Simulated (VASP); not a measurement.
# WSe2 in VASP: further runs, part 2 of 2

VASP 6.6.1.

### 3 Single point, PBE (atoms displaced along a vibrational mode)

INCAR reads:

```
SYSTEM = WSe2
PREC = Accurate ; ENCUT = 500
EDIFF = 1E-6 ; ISMEAR = 0
SIGMA = 0.05 ; LREAL = .False.
LASPH = .True. ; NELM = 120
ALGO = Normal ; ISIF = 2
LWAVE = .False. ; LCHARG = .False.
GGA = PE ; NBANDS = 64
GGA_COMPAT = .False.
```

KPOINTS reads:

```
regular mesh
0
Gamma
  9 9 1
  0 0 0
```

POSCAR reads:

```
WSe2
1.0
    3.3204748274      0.0000000000      0.0000000000
   -1.6602374137      2.8756155532      0.0000000000
    0.0000000000      0.0000000000     38.6329385217
W Se
4 8
Direct
    0.6666666667      0.3333333333      0.9016865481
    0.6666666667      0.3333333333      0.2952336216
    0.3333333333      0.6666666667      0.7047662378
    0.3333333333      0.6666666667      0.0983139643
    0.3333333333      0.6666666667      0.9434438469
    0.3333333333      0.6666666667      0.3386745282
    0.6666666667      0.3333333333      0.7482126213
    0.6666666667      0.3333333333      0.1417592119
    0.3333333333      0.6666666667      0.8599277421
    0.3333333333      0.6666666667      0.2517871470
    0.6666666667      0.3333333333      0.6613254230
    0.6666666667      0.3333333333      0.0548686141
```

Potentials or basis: VASP PAW PBE potentials, release 64 (W_sv, Se).

On the command line:

```console
$ cat potpaw_PBE.64/W_sv/POTCAR potpaw_PBE.64/Se/POTCAR > POTCAR
$ mpirun -np 1 vasp_std > vasp.out
```

OUTCAR:

```text
SYSTEM = WSe2
   PREC = Accurate
   ENCUT = 500
   EDIFF = 1E-6
   ISMEAR = 0
   LREAL = .False.
   LASPH = .True.
   NELM = 120
   ISIF = 2
   GGA = PE

 ion  position               nearest neighbor table
   1  0.667  0.333  0.902-   5 2.51   5 2.51   5 2.51   9 2.51   9 2.51   9 2.51
   2  0.667  0.333  0.295-   6 2.55   6 2.55   6 2.55  10 2.55  10 2.55  10 2.55
   3  0.333  0.667  0.705-  11 2.55  11 2.55  11 2.55   7 2.55   7 2.55   7 2.55
   4  0.333  0.667  0.098-   8 2.55   8 2.55   8 2.55  12 2.55  12 2.55  12 2.55
   5  0.333  0.667  0.943-   1 2.51   1 2.51   1 2.51
   6  0.333  0.667  0.339-   2 2.55   2 2.55   2 2.55
   7  0.667  0.333  0.748-   3 2.55   3 2.55   3 2.55
   8  0.667  0.333  0.142-   4 2.55   4 2.55   4 2.55
   9  0.333  0.667  0.860-   1 2.51   1 2.51   1 2.51
  10  0.333  0.667  0.252-   2 2.55   2 2.55   2 2.55
  11  0.667  0.333  0.661-   3 2.55   3 2.55   3 2.55
  12  0.667  0.333  0.055-   4 2.55   4 2.55   4 2.55

  LATTYP: Found a hexagonal cell.
 ALAT       =     3.3204748274
 C/A-ratio  =    11.6347632582

  Lattice vectors:

 A1 = (   3.3204748274,   0.0000000000,   0.0000000000)
 A2 = (  -1.6602374137,   2.8756155532,   0.0000000000)
 A3 = (   0.0000000000,   0.0000000000,  38.6329385217)

Analysis of symmetry for initial positions (statically):
=====================================================================
 Subroutine PRICEL returns:
 Original cell was already a primitive cell.

 Routine SETGRP: Setting up the symmetry group for a
 hexagonal supercell.

 Subroutine GETGRP returns: Found  6 space group operations
 (whereof  6 operations were pure point group operations)
 out of a pool of 24 trial point group operations.

The static configuration has the point symmetry C_3v.

Analysis of symmetry for dynamics (positions and initial velocities):
=====================================================================
[... 146 lines left out ...]
   LEPSILON=     F    determine dielectric tensor
   LRPA    =     F    only Hartree local field effects (RPA)
 non-spin polarized calculation
 Gauss-broadening in eV      SIGMA  =   0.05
  energy-cutoff  :      500.00
  volume of cell :      368.88
 maximum number of plane-waves:      9450
   NGX = 13   NGY = 13   NGZ =141

 number of electron     103.9999983 magnetization

 Free energy of the ion-electron system (eV)
  ---------------------------------------------------
  ext. energy  EPLUGINS =         0.00000000
  ---------------------------------------------------
  free energy    TOTEN  =       -86.42519078 eV

  energy without entropy =      -86.42519078  energy(sigma->0) =      -86.42519078

 E-fermi :   2.5889     XC(G=0):  -7.6763

 val. band max:        2.2189128135   @ k =   0.3333   0.3333   0.0000
 cond. band min:       3.4847332972   @ k =   0.3333   0.3333   0.0000
 fundamental gap:      1.2658204838
 Fermi energy:         2.5888786490

 k-point     1 :       0.0000    0.0000    0.0000
  band No.  band energies     occupation
      1     -71.8844      2.00000
      2     -71.8738      2.00000
      3     -71.8736      2.00000
      4     -71.8736      2.00000
      5     -36.1271      2.00000
      6     -36.0931      2.00000
[... 793 lines left out ...]
     63       5.6480      0.00000
     64       5.7374      0.00000

------------------------ aborting loop because EDIFF is reached ----------------------------------------

  FORCE on cell =-STRESS in cart. coord.  units (eV):
  Direction    XX          YY          ZZ          XY          YZ          ZX
  --------------------------------------------------------------------------------------
  -------------------------------------------------------------------------------------
  Total        1.9035713      1.9035713      4.4379993      0.0000000      0.0000000      0.0000000
  in kB        8.2678193      8.2678193     19.2756511      0.0000000      0.0000000      0.0000000
  external PRESSURE =      11.9370966 kB  Pullay stress =       0.0000000 kB

 VOLUME and BASIS-vectors are now :
 -----------------------------------------------------------------------------
  energy-cutoff  :      500.00
  volume of cell :      368.88
      direct lattice vectors                 reciprocal lattice vectors
     3.320474827  0.000000000  0.000000000     0.301161747  0.173875816  0.000000000
    -1.660237414  2.875615553  0.000000000     0.000000000  0.347751631  0.000000000
     0.000000000  0.000000000 38.632938522     0.000000000  0.000000000  0.025884648

 POSITION                                       TOTAL-FORCE (eV/Angst)
 -----------------------------------------------------------------------------------
      1.66024      0.95854     34.83480         0.000000     -0.000000     -0.000883
      1.66024      0.95854     11.40574        -0.000000      0.000000      0.000197
     -0.00000      1.91708     27.22719         0.000000      0.000000      0.000013
     -0.00000      1.91708      3.79816         0.000000     -0.000000     -0.000295
     -0.00000      1.91708     36.44801         0.000000      0.000000      1.256227
     -0.00000      1.91708     13.08399        -0.000000      0.000000      0.043384
      1.66024      0.95854     28.90565        -0.000000      0.000000      0.042789
      1.66024      0.95854      5.47657        -0.000000      0.000000      0.042948
     -0.00000      1.91708     33.22154        -0.000000     -0.000000     -1.255280
     -0.00000      1.91708      9.72728         0.000000      0.000000     -0.042555
      1.66024      0.95854     25.54894         0.000000      0.000000     -0.043413
      1.66024      0.95854      2.11974        -0.000000      0.000000     -0.043133
 -----------------------------------------------------------------------------------
    total drift:                               -0.000000      0.000000     -0.000000

  FREE ENERGIE OF THE ION-ELECTRON SYSTEM (eV)
  ---------------------------------------------------
  free  energy   TOTEN  =       -86.4251907833 eV

  energy  without entropy=      -86.4251907833  energy(sigma->0) =      -86.42519078
```

OSZICAR:

```text
N       E                     dE             d eps       ncg     rms          rms(c)
DAV:   1     0.103364799265E+04    0.10336E+04   -0.53631E+04  1760   0.144E+03
DAV:   2    -0.139843435280E+02   -0.10476E+04   -0.10182E+04  1864   0.380E+02
DAV:   3    -0.872765563710E+02   -0.73292E+02   -0.72188E+02  1848   0.962E+01
[... 16 lines left out ...]
DAV:  20    -0.864251739888E+02   -0.21531E-04   -0.44632E-07  1152   0.168E-03    0.112E-03
DAV:  21    -0.864251874983E+02   -0.13509E-04   -0.35643E-07  1128   0.100E-03    0.382E-04
DAV:  22    -0.864251891923E+02   -0.16940E-05   -0.35482E-08   968   0.440E-04    0.244E-04
DAV:  23    -0.864251906704E+02   -0.14781E-05   -0.63154E-08   992   0.441E-04    0.830E-05
DAV:  24    -0.864251907833E+02   -0.11287E-06   -0.10101E-08   912   0.233E-04
   1 F= -.86425191E+02 E0= -.86425191E+02  d E =-.121732E-26
```

stdout:

```text
POSCAR found type information on POSCAR W Se
 POSCAR found :  2 types and      12 ions
 scaLAPACK will be used
 LDA part: xc-table for (Slater+PW92), standard interpolation
 POSCAR, INCAR and KPOINTS ok, starting setup
 FFT: planning ... GRIDC
 FFT: planning ... GRID_SOFT
 FFT: planning ... GRID
 WAVECAR not read
 entering main loop
```

It took 9.1 min on 1 thread of Oxide Virtual Turin-like, shared host; peak memory 0.52 GiB.

What came out:

```yaml
Free_energy: -86.4252 eV
Largest_force: 1.256 eV/Å
Band_gap_on_the_k_mesh: 1.27 eV
```

Forces on the atoms (eV/Å):
```
W    0.000  0.000 -0.001
W    0.000  0.000  0.000
W    0.000  0.000  0.000
W    0.000  0.000  0.000
Se   0.000  0.000  1.256
Se   0.000  0.000  0.043
Se   0.000  0.000  0.043
Se   0.000  0.000  0.043
Se   0.000  0.000 -1.255
Se   0.000  0.000 -0.043
Se   0.000  0.000 -0.043
Se   0.000  0.000 -0.043
```

Levels at points of the mesh, in eV from the valence-band top:
```tsv
k point	band 49	band 50	band 51	band 52	band 53	band 54	band 55	band 56
(0.00, 0.00, 0.00)	-0.46	-0.35	-0.21	-0.06	2.86	2.86	2.89	2.89
```

Caveat: the cell differs from its parent crystal (atoms displaced along a vibrational mode); there is no dipole correction, which matters where the two faces differ; spin-orbit coupling is left out, which moves the levels of the heavy elements.

### 4 Single point, PBE (atoms displaced along a vibrational mode)

INCAR reads:

```
ALGO = Normal
EDIFF = 1E-6
ENCUT = 500
GGA = PE
GGA_COMPAT = F
ISIF = 2
ISMEAR = 0
LASPH = T
LCHARG = T
LELF = T
LREAL = F
LVHAR = T
LWAVE = F
NBANDS = 64
NELM = 120
PREC = Accurate
SIGMA = 0.05
```

KPOINTS reads:

```
k-points
0
Gamma
  9 9 1
```

POSCAR reads:

```
WSe2
1.0
    3.3204748274      0.0000000000      0.0000000000
   -1.6602374137      2.8756155532      0.0000000000
    0.0000000000      0.0000000000     38.6329385217
W Se
4 8
Direct
    0.6666666667      0.3333333333      0.9016854541
    0.6666666667      0.3333333333      0.2952336314
    0.3333333333      0.6666666667      0.7047666498
    0.3333333333      0.6666666667      0.0983135213
    0.3333333333      0.6666666667      0.9485068839
    0.3333333333      0.6666666667      0.3386743533
    0.6666666667      0.3333333333      0.7482131652
    0.6666666667      0.3333333333      0.1417587154
    0.3333333333      0.6666666667      0.8548673765
    0.3333333333      0.6666666667      0.2517872982
    0.6666666667      0.3333333333      0.6613257443
    0.6666666667      0.3333333333      0.0548681941
```

On the command line:

```console
$ cat potpaw_PBE.64/W_sv/POTCAR potpaw_PBE.64/Se/POTCAR > POTCAR
$ mpirun -np 1 vasp_std > vasp.out
```

It took 7.1 min on 1 thread of Oxide Virtual Turin-like, shared host; peak memory 0.52 GiB.

Results (log left out):

```yaml
Free_energy: -86.2601 eV
Largest_force: 1.825 eV/Å
Band_gap_on_the_k_mesh: 1.27 eV (least direct gap 1.39 eV)
```

Forces on the atoms (eV/Å):
```
W    0.000  0.000  0.001
W    0.000  0.000  0.000
W    0.000  0.000 -0.001
W    0.000  0.000  0.000
Se   0.000  0.000 -1.825
Se   0.000  0.000  0.043
Se   0.000  0.000  0.042
Se   0.000  0.000  0.043
Se   0.000  0.000  1.824
Se   0.000  0.000 -0.043
Se   0.000  0.000 -0.043
Se   0.000  0.000 -0.043
```

Levels at points of the mesh, in eV from the valence-band top:
```tsv
k point	band 48	band 49	band 50	band 51	band 52	band 53	band 54	band 55	band 56	band 57
(0.00, 0.00, 0.00)	-0.81	-0.77	-0.53	-0.40	-0.31	2.69	2.69	2.74	2.74	2.74
```

Caveat: the cell differs from its parent crystal (atoms displaced along a vibrational mode); there is no dipole correction, which matters where the two faces differ; spin-orbit coupling is left out, which moves the levels of the heavy elements.

### 5 Summary

| cell | gap on the mesh (eV) | largest force (eV/Å) |
| --- | --- | --- |
| as given, atomic positions A | 1.53 | 0.04 |
| as given, atomic positions B | 1.27 | 1.26 |
| as given, atomic positions C | 1.27 | 1.83 |

Alike in all rows: task single point; level PBE; potentials or basis VASP PAW PBE potentials, release 64 (W_sv, Se); no spin polarisation; k mesh 9 × 9 × 1; cutoff (eV) 500; smearing gaussian 0.05 eV.

Caveats: there is no dipole correction, which matters where the two faces differ; spin-orbit coupling is left out, which moves the levels of the heavy elements.

Absolute energies hang on the potentials; compare differences alone.
